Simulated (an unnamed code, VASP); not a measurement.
Two plane-wave programs on KLi4

File INCAR:

```
SYSTEM = KLi4
ALGO = Normal
EDIFF = 1E-6
ENCUT = 520
GGA = PE
ISIF = 2
ISMEAR = 0
LASPH = .TRUE.
LCHARG = .FALSE.
LREAL = .FALSE.
LWAVE = .FALSE.
NBANDS = 18
NELM = 100
PREC = Accurate
SIGMA = 0.1
```

File KPOINTS:

```
k-points
0
G
  6 6 4
  0 0 0
```

Contents of POSCAR:

```
KLi4
1.0
    4.7076703800      0.0000000000      0.0000000000
   -2.3538351900      4.0769621400      0.0000000000
    0.0000000000      0.0000000000      4.4940646100
K Li
1 4
Direct
    0.0000000000      0.0000000000      0.5000000000
    0.3333333300      0.6666666700      0.7404374700
    0.3333333300      0.6666666700      0.2595625300
    0.6666666700      0.3333333300      0.2595625300
    0.6666666700      0.3333333300      0.7404374700
```

Input for the unnamed code:

```yaml
crystal:
  lattice:
    - [4.70767038, 0.0, 0.0]
    - [-2.35383519, 4.07696214, 0.0]
    - [0.0, 0.0, 4.49406461]
  atoms:
    - { symbol: K, position: [0.0, 0.0, 0.5] }
    - { symbol: Li, position: [0.33333333, 0.66666667, 0.74043747] }
    - { symbol: Li, position: [0.33333333, 0.66666667, 0.25956253] }
    - { symbol: Li, position: [0.66666667, 0.33333333, 0.25956253] }
    - { symbol: Li, position: [0.66666667, 0.33333333, 0.74043747] }
basis:
  ecutwfc: 420
kpoints:
  mp_grid: { grid: [6, 6, 4] }
hamiltonian:
  xc: pbe
scf:
  occupations: { method: gaussian, width: 0.1 }
  lower_state_search: "off"
output:
  forces: true
  stress: true
  eigenvalues: true
```

Alike in both runs: task single point; functional PBE; k mesh 6 × 6 × 4; occupations gaussian, width 0.1 eV; no spin polarisation.

|  | VASP | unnamed code |
| --- | --- | --- |
| version | VASP 6.6.1 | unnamed code |
| potentials or method | VASP PAW PBE potentials, release 64 (K_sv, Li_sv) | scalar-relativistic, plane waves, PAW |
| plane-wave cutoff (eV) | 520 | 420 |
| valence electrons in the cell | 21 | 21 |

The unnamed code gave:

* gap on the k mesh at the Fermi level (eV): none
* rms of the force components (eV/Å): 0.531

Which values does VASP return?

gap on the k mesh at the Fermi level (eV): none; rms of the force components (eV/Å): 0.532.

Atom by atom the forces differ by 0.001 eV/Å (rms over components). A gap of «none» marks a metal or a gap that the smearing closes.

Noted on VASP's run: the cutoff is under 1.25 times that of the potentials, so the pressure is a little rough.

Time and hardware:

|  | unnamed code | VASP |
| --- | --- | --- |
| wall time | 1.5 s | not given |
| run on | 1 thread | 1 core |
| processor | Intel Xeon Platinum 8488C (Sapphire Rapids) | AMD EPYC 9R45 (Zen 5) |
| launch command | `dft run input.yaml --threads 1 --pin off --max-ram 2048MiB --backend cpu --events-out ev --progress --plain --runs-dir out` | `mpirun -np 1 vasp_std > vasp.out` |

Each time is that of a single run on a host shared with other jobs, which can slow it. A run may also have computed things that aren't shown. The unnamed code was a development build. These times show the scale of the cost.
